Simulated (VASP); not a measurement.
The system is FeO (Wuestite).

```xyz
2
Lattice="0.0000 2.0315 2.0315 2.0315 0.0000 2.0315 2.0315 2.0315 0.0000" Properties=species:S:1:pos:R:3 pbc="T T T"
Fe    0.0000    0.0000    0.0000
O     2.0315    2.0315    2.0315
```

This cell differs from its parent crystal: volume scaled by 0.980.

Base run:

| Quantity | Value |
| --- | --- |
| Program | VASP 6.6.1 |
| Functional | PBE |
| Potentials or basis | VASP PAW PBE potentials, release 64 (Fe, O) |
| Cutoff | 520 eV |
| k mesh | 14 × 14 × 14 |
| Occupations | gaussian, width 0.05 eV |
| Spin | no spin polarisation |

Its results: band gap on the k mesh zero (band 7 reaches 7.72 eV, above the bottom of band 8 at 6.58 eV); pressure 6.5 GPa.

Q: The run is repeated on the same cell with these changes: potentials or basis from VASP PAW PBE potentials, release 64 (Fe, O) to VASP PAW PBE potentials, release 64 (Fe_sv, O); cutoff from 520 eV to 600 eV; further incar settings from ALGO = Normal; EDIFF = 1e-07; NBANDS = 14 to ALGO = Normal; EDIFF = 1e-06; NBANDS = 18; valence electrons from 14 to 22. What comes out?

A: Band gap on the k mesh zero (band 11 reaches 11.99 eV, above the bottom of band 12 at 10.85 eV); pressure 2.3 GPa.

Caveats: the run has no spin polarisation; semilocal functionals often make such compounds metallic where correlation or magnetic order opens a gap, which also shifts bond lengths.

Two timed runs behind this (PBE single point; inputs of 2 atoms) took 25 s of wall time each, on one MPI rank of AMD EPYC 7R43 (Zen 3) or AMD EPYC 9R45 (Zen 5). Launch command: `mpirun -np 1 vasp_std > vasp.out`. The hosts were shared, so the times are rough.
